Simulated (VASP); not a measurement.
# Ti2C (R-3m) in VASP: a series of runs, part 2 of 2

VASP 6.6.1. The steps go on from the part before.

### Step 4. Single point, PBEsol (11.68 Å³/atom)

This run uses another cell than the first one, of 11.68 Å³/atom.

INCAR reads:

```
PREC = Accurate ; ENCUT = 520
EDIFF = 1E-6 ; ISMEAR = 0
SIGMA = 0.1 ; LREAL = F
LASPH = T ; NELM = 80
ALGO = Normal ; ISIF = 2
LWAVE = F ; LCHARG = F
GGA = PS ; NBANDS = 21
```

KPOINTS reads:

```
regular mesh
0
Gamma
  18 18 18
```

POSCAR reads:

```
Ti2C
1.0
    1.4867490211      0.8583749476      4.5779692831
   -1.4867490211      0.8583749476      4.5779692831
    0.0000000000     -1.7167498951      4.5779692831
Ti C
2 1
Direct
    0.2492467444      0.2492467444      0.2492467444
    0.7507532556      0.7507532556      0.7507532556
    0.5000000000      0.5000000000      0.5000000000
```

Potentials or basis: VASP PAW PBE potentials, release 64 (Ti_sv, C).

Run with:

```bash
$ cat potpaw_PBE.64/Ti_sv/POTCAR potpaw_PBE.64/C/POTCAR > POTCAR
$ mpirun -np 1 vasp_std > vasp.out
```

OUTCAR:

```text
PREC = Accurate
   ENCUT = 520
   EDIFF = 1E-6
   ISMEAR = 0
   LREAL = F
   LASPH = T
   NELM = 80
   ISIF = 2
   GGA = PS

 ion  position               nearest neighbor table
   1  0.249  0.249  0.249-   3 2.06   3 2.06   3 2.06   2 2.84   2 2.84   2 2.84   2 2.88   2 2.88
                             2 2.88
   2  0.751  0.751  0.751-   3 2.06   3 2.06   3 2.06   1 2.84   1 2.84   1 2.84   1 2.88   1 2.88
                             1 2.88
   3  0.500  0.500  0.500-   1 2.06   1 2.06   2 2.06   2 2.06   1 2.06   2 2.06

  LATTYP: Found a trigonal (rhomboedric) cell.
 ALAT       =     4.8892773453
 COS(alpha) =     0.8150663372

  Lattice vectors:

 A1 = (   1.4867490211,   0.8583749476,   4.5779692831)
 A2 = (  -1.4867490211,   0.8583749476,   4.5779692831)
 A3 = (   0.0000000000,  -1.7167498951,   4.5779692831)

Analysis of symmetry for initial positions (statically):
=====================================================================
 Subroutine PRICEL returns:
 Original cell was already a primitive cell.

 Routine SETGRP: Setting up the symmetry group for a
[... 167 lines left out ...]

  energy without entropy =      -28.25568409  energy(sigma->0) =      -28.25939010

 E-fermi :   9.5773     XC(G=0): -12.6092

 val. band max:        9.5728856351   @ k =  -0.1111   0.2778   0.0556
 cond. band min:       9.5790167419   @ k =   0.4444   0.4444   0.2778
 fundamental gap:      0.0061311068
 Fermi energy:         9.5772869602

 k-point     1 :       0.0000    0.0000    0.0000
  band No.  band energies     occupation
      1     -46.6513      2.00000
      2     -46.4877      2.00000
      3     -23.4717      2.00000
      4     -22.7527      2.00000
      5     -22.7527      2.00000
      6     -22.6418      2.00000
[... 565 lines left out ...]
     20      13.4192      0.00000
     21      15.1871      0.00000

 [... further k-points ...]

------------------------ aborting loop because EDIFF is reached ----------------------------------------

  FORCE on cell =-STRESS in cart. coord.  units (eV):
  Direction    XX          YY          ZZ          XY          YZ          ZX
  --------------------------------------------------------------------------------------
  -------------------------------------------------------------------------------------
  Total        3.6627436      3.6627436      3.6712213      0.0000000      0.0000000      0.0000000
  in kB      167.4087995    167.4087995    167.7962799      0.0000000      0.0000000      0.0000000
  external PRESSURE =     167.5379596 kB  Pullay stress =       0.0000000 kB

 VOLUME and BASIS-vectors are now :
 -----------------------------------------------------------------------------
  energy-cutoff  :      520.00
  volume of cell :       35.05
      direct lattice vectors                 reciprocal lattice vectors
     1.486749021  0.858374948  4.577969283     0.336304240  0.194165344  0.072812488
    -1.486749021  0.858374948  4.577969283    -0.336304240  0.194165344  0.072812488
     0.000000000 -1.716749895  4.577969283     0.000000000 -0.388330687  0.072812488

 POSITION                                       TOTAL-FORCE (eV/Angst)
 -----------------------------------------------------------------------------------
      0.00000      0.00000      3.42313        -0.000000      0.000000      0.025417
      0.00000      0.00000     10.31078        -0.000000     -0.000000     -0.025417
      0.00000      0.00000      6.86695         0.000000      0.000000      0.000000
 -----------------------------------------------------------------------------------
    total drift:                               -0.000000      0.000000     -0.000000

  FREE ENERGIE OF THE ION-ELECTRON SYSTEM (eV)
  ---------------------------------------------------
  free  energy   TOTEN  =       -28.2630961073 eV

  energy  without entropy=      -28.2556840880  energy(sigma->0) =      -28.25939010
```

OSZICAR:

```text
N       E                     dE             d eps       ncg     rms          rms(c)
DAV:   1     0.313723142944E+03    0.31372E+03   -0.14707E+04 24480   0.168E+03
DAV:   2     0.342714966410E+01   -0.31030E+03   -0.30081E+03 25060   0.472E+02
DAV:   3    -0.332932580013E+02   -0.36720E+02   -0.36200E+02 40203   0.141E+02
DAV:   4    -0.355802606443E+02   -0.22870E+01   -0.22818E+01 30710   0.336E+01
DAV:   5    -0.356918529120E+02   -0.11159E+00   -0.11158E+00 34501   0.619E+00    0.233E+01
DAV:   6    -0.284996400535E+02    0.71922E+01   -0.54061E+01 31909   0.605E+01    0.635E+00
DAV:   7    -0.282545668941E+02    0.24507E+00   -0.31913E+00 37176   0.166E+01    0.449E+00
DAV:   8    -0.282574340866E+02   -0.28672E-02   -0.26285E-01 28263   0.420E+00    0.767E-01
DAV:   9    -0.282604937112E+02   -0.30596E-02   -0.36535E-02 38302   0.151E+00    0.594E-01
DAV:  10    -0.282632362752E+02   -0.27426E-02   -0.79532E-03 26538   0.943E-01    0.938E-02
DAV:  11    -0.282630990941E+02    0.13718E-03   -0.84802E-04 36791   0.274E-01    0.621E-02
DAV:  12    -0.282631002776E+02   -0.11836E-05   -0.99780E-05 31829   0.927E-02    0.929E-03
DAV:  13    -0.282630960637E+02    0.42140E-05   -0.69021E-06 30745   0.274E-02    0.529E-03
DAV:  14    -0.282630961073E+02   -0.43593E-07   -0.16150E-06 17186   0.149E-02
   1 F= -.28263096E+02 E0= -.28259390E+02  d E =-.741202E-02
```

stdout:

```text
POSCAR found type information on POSCAR TiC
 POSCAR found :  2 types and       3 ions
 scaLAPACK will be used
 -----------------------------------------------------------------------------
|                                                                             |
|                                                                             |
|     You enforced a specific xc type in the INCAR file but a different       |
|     I HOPE YOU KNOW WHAT YOU ARE DOING!                                     |
|                                                                             |
 -----------------------------------------------------------------------------

 LDA part: xc-table for (Slater+PW92), standard interpolation
 POSCAR, INCAR and KPOINTS ok, starting setup
 FFT: planning ... GRIDC
 FFT: planning ... GRID_SOFT
 FFT: planning ... GRID
 WAVECAR not read
 entering main loop
```

Wall time 32 min (1 thread of Intel Xeon 8259CL, shared host); peak memory 0.47 GiB.

What came out:

| Item | Value |
| --- | --- |
| Free energy | -28.2631 eV |
| Pressure | 16.8 GPa |
| Largest force | 0.025 eV/Å |
| Band gap on the k mesh | zero (bands 14 and 15 overlap by 1.06 eV) |

Forces in eV/Å, atoms in the order of the input:
```
Ti   0.000  0.000  0.025
Ti   0.000  0.000 -0.025
C    0.000  0.000  0.000
```

Levels at points of the mesh, in eV from the Fermi level:
```tsv
k point	band 11	band 12	band 13	band 14	band 15	band 16	band 17	band 18
(0.00, 0.00, 0.00)	-2.59	-2.59	-1.76	0.52	0.52	1.17	2.27	2.27
(0.50, 0.00, 0.00)	-3.29	-2.41	-1.40	-1.13	0.32	1.87	2.83	3.42
(0.50, 0.50, 0.00)	-3.00	-2.69	-1.95	-0.98	1.20	2.86	3.36	3.67
(0.50, 0.50, 0.50)	-2.34	-2.34	-0.50	-0.17	0.97	0.97	2.12	2.12
```

Caveat: the cell stands under pressure; the PAW data sets were made with another functional, which shifts forces and pressure a little.

### Step 5. Single point, PBEsol (12.07 Å³/atom)

This run uses another cell than the first one, of 12.07 Å³/atom.

INCAR reads:

```
SYSTEM = Ti2C
ALGO = Normal ; EDIFF = 1E-6
ENCUT = 520 ; GGA = PS
ISIF = 2 ; ISMEAR = 0
LASPH = .TRUE. ; LCHARG = .FALSE.
LREAL = .FALSE. ; LWAVE = .FALSE.
NBANDS = 21 ; NELM = 60
PREC = Accurate ; SIGMA = 0.1
```

KPOINTS reads:

```
k-points
0
G
  18 18 18
  0 0 0
```

POSCAR reads:

```
Ti2C
1.0
    1.5000293037      0.8660423223      4.6455289577
   -1.5000293037      0.8660423223      4.6455289577
    0.0000000000     -1.7320846446      4.6455289577
Ti C
2 1
Direct
    0.2481479507      0.2481479507      0.2481479507
    0.7518520493      0.7518520493      0.7518520493
    0.5000000000      0.5000000000      0.5000000000
```

Run with:

```bash
$ cat potpaw_PBE.64/Ti_sv/POTCAR potpaw_PBE.64/C/POTCAR > POTCAR
$ mpirun -np 1 vasp_std > vasp.out
```

It took 41 min on 1 thread of Intel Xeon 8259CL, shared host; peak memory 0.52 GiB.

Results (log left out):

- Free energy: -28.3596 eV
- Pressure: 10.3 GPa
- Largest force: 0.025 eV/Å
- Band gap on the k mesh: zero (bands 14 and 15 overlap by 1.10 eV)

Forces in eV/Å, atoms in the order of the input:
```
Ti   0.000  0.000  0.025
Ti   0.000  0.000 -0.025
C    0.000  0.000  0.000
```

Stress tensor (GPa, compression positive):
```
10.30  0.00  0.00
 0.00 10.30  0.00
 0.00  0.00 10.15
```

Levels at points of the mesh, in eV from the Fermi level:
```
           k point  band 12  band 13  band 14  band 15  band 16  band 17
(0.00, 0.00, 0.00)    -2.57    -1.86     0.52     0.52     1.10     2.17
(0.50, 0.00, 0.00)    -2.42    -1.37    -1.09     0.25     1.88     2.80
(0.50, 0.50, 0.00)    -2.66    -1.87    -0.95     1.10     2.77     3.22
(0.50, 0.50, 0.50)    -2.36    -0.64    -0.08     0.95     0.95     2.02
```

Caveat: the cell stands under pressure; the PAW data sets were made with another functional, which shifts forces and pressure a little.

### Step 6. Single point, PBEsol (12.46 Å³/atom)

This run uses another cell than the first one, of 12.46 Å³/atom.

INCAR reads:

```
ALGO = Normal
EDIFF = 1E-7
ENCUT = 520
GGA = PS
ISIF = 2
ISMEAR = 0
LASPH = True
LCHARG = False
LREAL = False
LWAVE = False
NBANDS = 21
NELM = 80
PREC = Accurate
SIGMA = 0.1
```

KPOINTS reads:

```
k-points
0
Gamma
  18 18 18
```

POSCAR reads:

```
Ti2C
1.0
    1.5136234982      0.8738909342      4.7080689681
   -1.5136234982      0.8738909342      4.7080689681
    0.0000000000     -1.7477818683      4.7080689681
Ti C
2 1
Direct
    0.2470045571      0.2470045571      0.2470045571
    0.7529954429      0.7529954429      0.7529954429
    0.5000000000      0.5000000000      0.5000000000
```

Potentials or basis: VASP PAW PBE potentials, release 64 (Ti_sv, C).

Run with:

```bash
$ cat potpaw_PBE.64/Ti_sv/POTCAR potpaw_PBE.64/C/POTCAR > POTCAR
$ mpirun -np 1 vasp_std > vasp.out
```

Wall time 53 min (1 thread of Intel Xeon 8259CL, shared host); peak memory 0.53 GiB.

Results (log left out):

| Quantity | Value |
| --- | --- |
| Free energy | -28.4127 eV |
| Pressure | 4.8 GPa |
| Largest force | 0.027 eV/Å |
| Band gap on the k mesh | zero (bands 14 and 15 overlap by 1.10 eV) |

Forces in eV/Å, atoms in the order of the input:
```
Ti   0.000  0.000  0.027
Ti   0.000  0.000 -0.027
C    0.000  0.000  0.000
```

Levels at points of the mesh, in eV from the Fermi level:
| k point | band 11 | band 12 | band 13 | band 14 | band 15 | band 16 | band 17 | band 18 |
| --- | --- | --- | --- | --- | --- | --- | --- | --- |
| (0.00, 0.00, 0.00) | -2.58 | -2.58 | -1.94 | 0.51 | 0.51 | 1.05 | 2.08 | 2.08 |
| (0.50, 0.00, 0.00) | -3.13 | -2.44 | -1.35 | -1.04 | 0.19 | 1.88 | 2.78 | 3.11 |
| (0.50, 0.50, 0.00) | -2.93 | -2.65 | -1.80 | -0.92 | 1.00 | 2.67 | 3.09 | 3.34 |
| (0.50, 0.50, 0.50) | -2.39 | -2.39 | -0.76 | 0.02 | 0.91 | 0.91 | 1.91 | 1.91 |

Caveat: the cell stands under pressure; the PAW data sets were made with another functional, which shifts forces and pressure a little.

### Step 7. Overview

```csv
task,cell,cutoff (eV),gap on the mesh (eV),pressure (GPa),largest force (eV/Å)
relaxation of shape and atoms at fixed volume,"relaxed from a = 5.138 Å, angles 34.9°, 3 atoms, atomic positions A",600,none,-4.0,-
single point,"a = 4.822 Å, angles 35.6°, 3 atoms, atomic positions B",520,none,24.5,0.03
single point,"a = 4.889 Å, angles 35.4°, 3 atoms, atomic positions C",520,none,16.8,0.03
single point,"a = 4.958 Å, angles 35.2°, 3 atoms, atomic positions D",520,none,10.3,0.02
single point,"a = 5.022 Å, angles 35.1°, 3 atoms, atomic positions E",520,none,4.8,0.03
```

Alike in all rows: level PBEsol; potentials or basis VASP PAW PBE potentials, release 64 (Ti_sv, C); no spin polarisation; k mesh 18 × 18 × 18; smearing gaussian 0.1 eV.

Caveats: the PAW data sets were made with another functional, which shifts forces and pressure a little; the cell stands under pressure (at least some runs).

Total energies depend on the potentials used, so only differences within one code and one set of settings carry meaning.
